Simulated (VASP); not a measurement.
Write the native input for VASP 6.6.1 that does the following.

```
Task                   : single point
Functional             : PBE
Potentials or basis    : VASP PAW PBE potentials, release 64 (Rb_sv, Ba_sv)
Cutoff                 : 500 eV
k mesh                 : 2 × 2 × 3
Occupations            : gaussian, width 0.1 eV
Spin                   : no spin polarisation
Dipole correction      : no
Further INCAR settings : ALGO = Normal; EDIFF = 1e-06; NBANDS = 26
```

The structure of Rb3Ba lies in POSCAR:

```
Rb3Ba
1.0
   -3.3714590000      3.3714590000      7.3713480000
    3.3714590000     -3.3714590000      7.3713480000
    3.3714590000      3.3714590000     -7.3713480000
Rb Ba
3 1
Direct
    0.7500000000      0.2500000000      0.5000000000
    0.2500000000      0.7500000000      0.5000000000
    0.5000000000      0.5000000000      0.0000000000
    0.0000000000      0.0000000000      0.0000000000
```

One way to write it, as run:

INCAR

```
SYSTEM = Rb3Ba
PREC = Accurate
ENCUT = 500
EDIFF = 1E-6
ISMEAR = 0
SIGMA = 0.1
LREAL = .FALSE.
LASPH = .TRUE.
NELM = 120
ALGO = Normal
ISIF = 2
LWAVE = .FALSE.
LCHARG = .TRUE.
GGA = PE
LELF = .TRUE.
LVHAR = .TRUE.
NBANDS = 26
GGA_COMPAT = .FALSE.
```

KPOINTS

```
Automatic mesh
0
G
  2 2 3
  0 0 0
```

Potentials or basis: VASP PAW PBE potentials, release 64 (Rb_sv, Ba_sv).

Launch:

```sh
$ cat potpaw_PBE.64/Rb_sv/POTCAR potpaw_PBE.64/Ba_sv/POTCAR > POTCAR
$ mpirun -np 1 vasp_std > vasp.out
```

Results of the run:

```
Pressure               : -0.1 GPa
Band gap on the k mesh : zero (an odd number of electrons rules out a gap without spin polarisation)
```

Caveat: the k points lie up to 0.44 Å⁻¹ apart, too coarse for converged energies and pressures of a metal; spin-orbit coupling is left out, which moves the levels of the heavy elements.

Run time: 78 s on 1 thread of Intel Xeon 8481C, with other jobs on the host, peak memory 0.56 GiB.
